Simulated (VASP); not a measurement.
A run of VASP 6.6.1 is set up as follows.

INCAR

```
SYSTEM = Hf2SnSe6
  PREC = Accurate
  ENCUT = 500
  EDIFF = 1E-6
  ISMEAR = 0
  SIGMA = 0.01
  LREAL = .FALSE.
  LASPH = .TRUE.
  NELM = 120
  ALGO = Normal
  ISIF = 2
  LWAVE = .FALSE.
  LCHARG = .FALSE.
  GGA = PE
  NBANDS = 45
  GGA_COMPAT = .FALSE.
```

Contents of KPOINTS:

```
regular mesh
0
G
  6 6 6
  0 0 0
```

Contents of POSCAR:

```
Hf2SnSe6
1.0
    6.6105194389      0.0000000000      0.0000000000
   -3.3052597195      5.7248777663      0.0000000000
    0.0000000000      0.0000000000      7.2051010000
Hf Sn Se
2 1 6
Direct
    0.6666666667      0.3333333333      0.0000000000
    0.3333333333      0.6666666667      0.0000000000
    0.0000000000      0.0000000000      0.0000000000
    0.6604310000      0.6604310000      0.2202460000
    0.3395690000      0.0000000000      0.2202460000
    0.0000000000      0.3395690000      0.2202460000
    0.0000000000      0.6604310000      0.7797540000
    0.6604310000      0.0000000000      0.7797540000
    0.3395690000      0.3395690000      0.7797540000
```

Potentials or basis: VASP PAW PBE potentials, release 64 (Hf_pv, Sn_d, Se).

Command:

```bash
$ cat potpaw_PBE.64/Hf_pv/POTCAR potpaw_PBE.64/Sn_d/POTCAR potpaw_PBE.64/Se/POTCAR > POTCAR
$ mpirun -np 1 vasp_std > vasp.out
```

Question: Estimate the band gap on the k mesh.

Answer: 0.15 eV (least direct gap 0.52 eV).

Question: Predict the largest force.

Answer: 0.036 eV/Å.

Question: Predict the pressure.

Answer: -0.2 GPa.

Forces in eV/Å, atoms in the order of the input:
```
Hf   0.000  0.000  0.000
Hf   0.000  0.000  0.000
Sn   0.000  0.000  0.000
Se  -0.012 -0.020 -0.028
Se   0.023  0.000 -0.028
Se  -0.012  0.020 -0.028
Se   0.012 -0.020  0.028
Se  -0.023  0.000  0.028
Se   0.012  0.020  0.028
```

Caveat: semilocal functionals underestimate gaps, and a narrow one can read as zero; spin-orbit coupling is left out, which moves the levels of the heavy elements; this functional lacks dispersion, which binds layers or chains, so the pressure and a relaxed spacing across them are unreliable. A k mesh can miss the band edges.

Run time: the PBE single point behind this (9 atoms in its input) needed 10 min on one MPI rank of virtual AMD Turin. The host was shared with other jobs, which can slow a run.
